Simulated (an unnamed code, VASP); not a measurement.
## MgTe: VASP beside the unnamed code

```
Mg Te
1.0
     4.57764    0.00000    0.00000
    -2.28882    3.96435    0.00000
     0.00000    0.00000    7.56542
Mg Te
2 2
Cartesian
  0.0000 2.6429 0.0055
  2.2888 1.3214 3.7882
  0.0000 2.6429 2.8315
  2.2888 1.3214 6.6142
```

Change from the starting cell: uniaxial_z strain +1.5%.

Alike in both runs: task single point; functional HSE06; k mesh 6 × 6 × 2; no spin polarisation.

|  | VASP | unnamed code |
| --- | --- | --- |
| version | VASP 6.6.1 | unnamed code |
| potentials or method | VASP PAW PBE potentials, release 64 (Mg, Te) | plane waves, PAW |
| plane-wave cutoff (eV) | 520 | 420 |
| occupations | gaussian, width 0.01 eV | fixed |
| valence electrons in the cell | 16 | 52 |

```csv
,VASP,unnamed code,unnamed code less VASP
gap on the k mesh at the Fermi level (eV),3.10,3.20,+0.108
pressure (GPa),-0.8,-0.6,+0.17
"traceless stress, the component that is largest in VASP (GPa)",-0.38,-0.38,+0.001
```

VASP's potentials hold 16 valence electrons a cell and the unnamed code's 52, so a difference there can come from the potentials and not from the codes. The unnamed code's warnings: stress exchange threshold loose, stress scf threshold loose.

Spin-orbit coupling is off throughout.

Time and hardware:

|  | VASP | unnamed code |
| --- | --- | --- |
| wall time | not given | 58 s |
| run on | 1 core | 4 threads |
| processor | Intel Xeon Platinum 8375C (Ice Lake) | not recorded |
| launch command | `mpirun -np 1 vasp_std > vasp.out` | `dft run input.yaml --threads 4 --pin off --max-ram 3686MiB --backend cpu --events-out ev --progress --plain --runs-dir out` |

Each time is that of a single run on a shared host, so it is rough. A time includes anything else that the run computed. The unnamed code was a development build.
